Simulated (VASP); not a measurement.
**SnGeTe3: single point with PBE**

Crystal: SnGeTe3.

```xyz
5
Lattice="5.7092 0.0000 0.0000 0.0000 5.7092 0.0000 0.0000 0.0000 5.6575" Properties=species:S:1:pos:R:3 pbc="T T T"
Sn    0.0000    0.0000    0.0000
Ge    2.8546    2.8546    2.8288
Te    0.0000    0.0000    2.8288
Te    0.0000    2.8546    0.0000
Te    2.8546    0.0000    0.0000
```

The cell was generated, and may not be a known phase.

```json
{"Program": "VASP 6.6.1", "Task": "single point", "Functional": "PBE", "Potentials or basis": "VASP PAW PBE potentials, release 64 (Sn_d, Ge_d, Te)", "Cutoff": "500 eV", "k mesh": "3 × 3 × 3", "Occupations": "gaussian, width 0.2 eV", "Spin": "no spin polarisation"}
```

* Pressure: 0.2 GPa
* Band gap on the k mesh: zero (bands 23 and 24 overlap by 0.73 eV)

Stress tensor (GPa, compression positive):
```
0.01 0.00 0.00
0.00 0.01 0.00
0.00 0.00 0.59
```

Levels at points of the mesh, in eV from the Fermi level:
```tsv
k point	band 21	band 22	band 23	band 24	band 25	band 26
(0.00, 0.00, 0.00)	-1.10	-0.73	-0.73	-0.73	1.54	1.54
```

It took 43 s on 1 thread of Intel(R) Xeon(R) Processor (Emerald Rapids), with other jobs on the host, peak memory 0.27 GiB.

Caveat: the k points lie up to 0.37 Å⁻¹ apart, too coarse for converged energies and pressures of a metal; spin-orbit coupling is left out, which moves the levels of the heavy elements.
